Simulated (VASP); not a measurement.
# Sn3Mo (Pm-3m) in VASP: single point with PBEsol

Aim: the single point of Sn3Mo with PBEsol.

All numbers are computed with VASP 6.6.1; they aren't measurements. Logs are shortened: lines on timing, memory, paths and dates and some standing lists are left out, and cuts for length are marked.

**1. The cell of the first run**

It takes space group Pm-3m (No. 221, cubic). Conventional cell: a = 4.424 Å, b = 4.424 Å, c = 4.424 Å, α = 90.00°, β = 90.00°, γ = 90.00°. Within 4.1 Å of Mo (site symmetry m-3m) lie 12 Sn at 3.13 Å. Within 4.1 Å of Sn (site symmetry 4/mmm) lie 4 Mo at 3.13 Å and 8 Sn at 3.13 Å.

**2. Single point, PBEsol**

POSCAR reads:

```
Sn3Mo
1.0
    4.4243840000      0.0000000000      0.0000000000
    0.0000000000      4.4243840000      0.0000000000
    0.0000000000      0.0000000000      4.4243840000
Mo Sn
1 3
Direct
    0.0000000000      0.0000000000      0.0000000000
    0.0000000000      0.5000000000      0.5000000000
    0.5000000000      0.0000000000      0.5000000000
    0.5000000000      0.5000000000      0.0000000000
```

INCAR.step1 reads:

```
SYSTEM = Sn3Mo
PREC     = Accurate       ! precision mode
ENCUT    = 400            ! plane-wave cutoff, eV
EDIFF    = 1E-6           ! SCF threshold, eV
ISMEAR   = 0              ! smearing method
SIGMA    = 0.0604         ! smearing width, eV
LREAL    = .FALSE.        ! projectors in reciprocal space
LASPH    = .TRUE.         ! aspherical terms in the spheres
NELM     = 120            ! most SCF steps
ALGO     = Normal         ! electronic algorithm
ISIF     = 2              ! what is computed and relaxed
LWAVE    = .FALSE.        ! write WAVECAR
LCHARG   = .TRUE.         ! write CHGCAR
LMAXMIX  = 4              ! l up to which the mixer works
GGA      = PS             ! functional
NBANDS   = 36             ! bands
GGA_COMPAT= .FALSE.      
NEDOS    = 2001           ! points of the DOS
LORBIT   = 11             ! projections on sites
```

KPOINTS.step1 reads:

```
regular mesh
0
G
  8 8 8
  0 0 0
```

INCAR.step2 reads:

```
SYSTEM = Sn3Mo
PREC     = Accurate       ! precision mode
ENCUT    = 400            ! plane-wave cutoff, eV
EDIFF    = 1E-6           ! SCF threshold, eV
ISMEAR   = -5             ! smearing method
SIGMA    = 0.0604         ! smearing width, eV
LREAL    = .FALSE.        ! projectors in reciprocal space
LASPH    = .TRUE.         ! aspherical terms in the spheres
NELM     = 120            ! most SCF steps
ALGO     = Normal         ! electronic algorithm
ISIF     = 2              ! what is computed and relaxed
LWAVE    = .FALSE.        ! write WAVECAR
LCHARG   = .FALSE.        ! write CHGCAR
LMAXMIX  = 4              ! l up to which the mixer works
GGA      = PS             ! functional
LORBIT   = 11             ! projections on sites
NBANDS   = 36             ! bands
NEDOS    = 2001           ! points of the DOS
ICHARG   = 11             ! starting density
GGA_COMPAT= .FALSE.
```

KPOINTS.step2 reads:

```
regular mesh
0
G
  12 12 12
  0 0 0
```

Potentials or basis: VASP PAW PBE potentials, release 64 (Mo_sv, Sn_d).

Launch:

```
$ cat potpaw_PBE.64/Mo_sv/POTCAR potpaw_PBE.64/Sn_d/POTCAR > POTCAR
$ cp INCAR.step1 INCAR
$ cp KPOINTS.step1 KPOINTS
$ mpirun -np 1 vasp_std > vasp.out
$ cp INCAR.step2 INCAR
$ cp KPOINTS.step2 KPOINTS
$ mpirun -np 1 vasp_std > vasp.out
```

OUTCAR:

```text
SYSTEM = Sn3Mo
   PREC = Accurate
   ENCUT = 400
   EDIFF = 1E-6
   ISMEAR = -5
   LREAL = .FALSE.
   LASPH = .TRUE.
   NELM = 120
   ISIF = 2
   GGA = PS
   LORBIT = 11
   ICHARG = 11

 ion  position               nearest neighbor table
   1  0.000  0.000  0.000-   2 3.13   3 3.13   4 3.13   2 3.13   3 3.13   2 3.13   4 3.13   2 3.13
                             3 3.13   4 3.13   3 3.13   4 3.13
   2  0.000  0.500  0.500-   1 3.13   3 3.13   4 3.13   1 3.13   4 3.13   1 3.13   3 3.13   1 3.13
                             3 3.13   4 3.13   4 3.13   3 3.13
   3  0.500  0.000  0.500-   1 3.13   2 3.13   4 3.13   1 3.13   4 3.13   2 3.13   4 3.13   4 3.13
                             1 3.13   2 3.13   1 3.13   2 3.13
   4  0.500  0.500  0.000-   1 3.13   2 3.13   3 3.13   2 3.13   3 3.13   1 3.13   3 3.13   3 3.13
                             1 3.13   2 3.13   2 3.13   1 3.13

  LATTYP: Found a simple cubic cell.
 ALAT       =     4.4243840000

  Lattice vectors:

 A1 = (   4.4243840000,   0.0000000000,   0.0000000000)
 A2 = (   0.0000000000,   4.4243840000,   0.0000000000)
 A3 = (   0.0000000000,   0.0000000000,   4.4243840000)

Analysis of symmetry for initial positions (statically):
=====================================================================
 Subroutine PRICEL returns:
 Original cell was already a primitive cell.

 Routine SETGRP: Setting up the symmetry group for a
 simple cubic supercell.

 Subroutine GETGRP returns: Found 48 space group operations
 (whereof 48 operations were pure point group operations)
 out of a pool of 48 trial point group operations.

The static configuration has the point symmetry O_h .

Analysis of symmetry for dynamics (positions and initial velocities):
=====================================================================
 Subroutine PRICEL returns:
 Original cell was already a primitive cell.

 Routine SETGRP: Setting up the symmetry group for a
 simple cubic supercell.

 Subroutine GETGRP returns: Found 48 space group operations
 (whereof 48 operations were pure point group operations)
 out of a pool of 48 trial point group operations.

The dynamic configuration has the point symmetry O_h .

 Subroutine INISYM returns: Found 48 space group operations
 (whereof 48 operations are pure point group operations),
 and found     1 'primitive' translations

[... 106 lines left out ...]
   ISIF   =      2    stress and relaxation
   ISYM   =      2    0-nonsym 1-usesym 2-fastsym
   POTIM  = 0.5000    time-step for ionic-motion
   TEBEG  =    0.0;   TEEND  =   0.0 temperature during run
   PSTRESS=    0.0 pullay stress
   NELECT =      56.0000    total number of electrons
   NUPDOWN=      -1.0000    fix difference up-down
   EMIN   =  10.00;   EMAX   =-10.00  energy-range for DOS
   EFERMI =   0.00;   METHOD = LEGACY
   ISMEAR =    -5;   SIGMA  =   0.06  broadening in eV -4-tet -1-fermi 0-gaus
   EFERMI_NEDOS =   21; number of points for ismear=-14 and -15
   IALGO  =     38    algorithm
   IMIX   =      4    mixing-type and parameters
     AMIX     =   0.40;   BMIX     =  1.00
     AMIX_MAG =   1.60;   BMIX_MAG =  1.00
  volume/ion in A,a.u.               =      21.65       146.12
  Fermi-wavevector in a.u.,A,eV,Ry     =   1.415635  2.675163 27.266389  2.004023
  Thomas-Fermi vector in A             =   2.537053
   LORBIT       =     11    0 simple, 1 ext, 2 COOP (PROOUT), +10 PAW based schemes
   GGA     = PS    functional components
   LHFCALC =     F    Hartree Fock is set to
   AEXX    =    0.0000 exact exchange contribution
   IVDW    =     0    specifies the selected vdW correction
   LEPSILON=     F    determine dielectric tensor
   LRPA    =     F    only Hartree local field effects (RPA)
 non-spin polarized calculation
 Fermi weights with tetrahedron method with Bloechl corrections
  energy-cutoff  :      400.00
  volume of cell :       86.61
 maximum number of plane-waves:      1596
 NGX is ok and might be reduce to    30

 number of electron      55.9999899 magnetization

 Free energy of the ion-electron system (eV)
  ---------------------------------------------------
  ext. energy  EPLUGINS =         0.00000000
  ---------------------------------------------------
  free energy    TOTEN  =       -22.15022254 eV

  energy without entropy =      -22.15022254  energy(sigma->0) =      -22.15022254

 E-fermi :  10.2636     XC(G=0): -11.6370

 val. band max:       10.3260186706   @ k =   0.2500   0.2500   0.0833
 cond. band min:      10.2258429045   @ k =   0.5000   0.5000   0.0000
 fundamental gap:     -0.1001757661
 Fermi energy:        10.2636046539

 k-point     1 :       0.0000    0.0000    0.0000
  band No.  band energies     occupation
      1     -50.4199      2.00000
      2     -24.5485      2.00000
      3     -24.5485      2.00000
      4     -24.5485      2.00000
      5     -11.4859      2.00000
      6     -11.4859      2.00000
[... 925 lines left out ...]
     35      15.0751      0.00000
     36      16.6630      0.00000

 [... further k-points ...]

------------------------ aborting loop because EDIFF is reached ----------------------------------------

  FORCE on cell =-STRESS in cart. coord.  units (eV):
  Direction    XX          YY          ZZ          XY          YZ          ZX
  --------------------------------------------------------------------------------------
  -------------------------------------------------------------------------------------
  Total       -1.1451359     -1.1451359     -1.1451359      0.0000000      0.0000000     -0.0000000
  in kB      -21.1840580    -21.1840580    -21.1840580      0.0000000      0.0000000     -0.0000000
  external PRESSURE =     -21.1840580 kB  Pullay stress =       0.0000000 kB

 VOLUME and BASIS-vectors are now :
 -----------------------------------------------------------------------------
  energy-cutoff  :      400.00
  volume of cell :       86.61
      direct lattice vectors                 reciprocal lattice vectors
     4.424384000  0.000000000  0.000000000     0.226020165  0.000000000  0.000000000
     0.000000000  4.424384000  0.000000000     0.000000000  0.226020165  0.000000000
     0.000000000  0.000000000  4.424384000     0.000000000  0.000000000  0.226020165

 POSITION                                       TOTAL-FORCE (eV/Angst)
 -----------------------------------------------------------------------------------
      0.00000      0.00000      0.00000         0.000000      0.000000      0.000000
      0.00000      2.21219      2.21219         0.000000      0.000000      0.000000
      2.21219      0.00000      2.21219         0.000000      0.000000      0.000000
      2.21219      2.21219      0.00000         0.000000      0.000000      0.000000
 -----------------------------------------------------------------------------------
    total drift:                                0.000000      0.000000     -0.000000

  FREE ENERGIE OF THE ION-ELECTRON SYSTEM (eV)
  ---------------------------------------------------
  free  energy   TOTEN  =       -22.1502225403 eV

  energy  without entropy=      -22.1502225403  energy(sigma->0) =      -22.15022254

 total charge

# of ion       s       p       d       tot
------------------------------------------
    1        2.232   6.041   3.961  12.234
    2        1.204   1.081  10.022  12.306
    3        1.204   1.081  10.022  12.306
    4        1.204   1.081  10.022  12.306
--------------------------------------------------
tot          5.842   9.284  34.027  49.153
```

It took 2.9 min on 1 thread of Intel Xeon 8481C, shared host; peak memory 0.26 GiB.

What came out:

```yaml
Valence_electrons_inside_the_program's_atomic_spheres: Mo 12.23; Sn 12.31
```

Levels at points of the mesh, in eV from the Fermi level:
```tsv
k point	band 26	band 27	band 28	band 29	band 30	band 31
(0.00, 0.00, 0.00)	-0.53	-0.53	-0.53	0.78	0.78	0.83
(0.50, 0.00, 0.00)	-0.56	-0.49	-0.34	-0.34	0.67	1.23
(0.50, 0.50, 0.00)	-0.91	-0.14	-0.13	-0.04	1.10	1.10
(0.50, 0.50, 0.50)	-4.30	-0.09	0.11	0.11	1.01	1.01
```

Caveat: the PAW data sets were made with another functional, which shifts forces and pressure a little; spin-orbit coupling is left out, which moves the levels of the heavy elements.
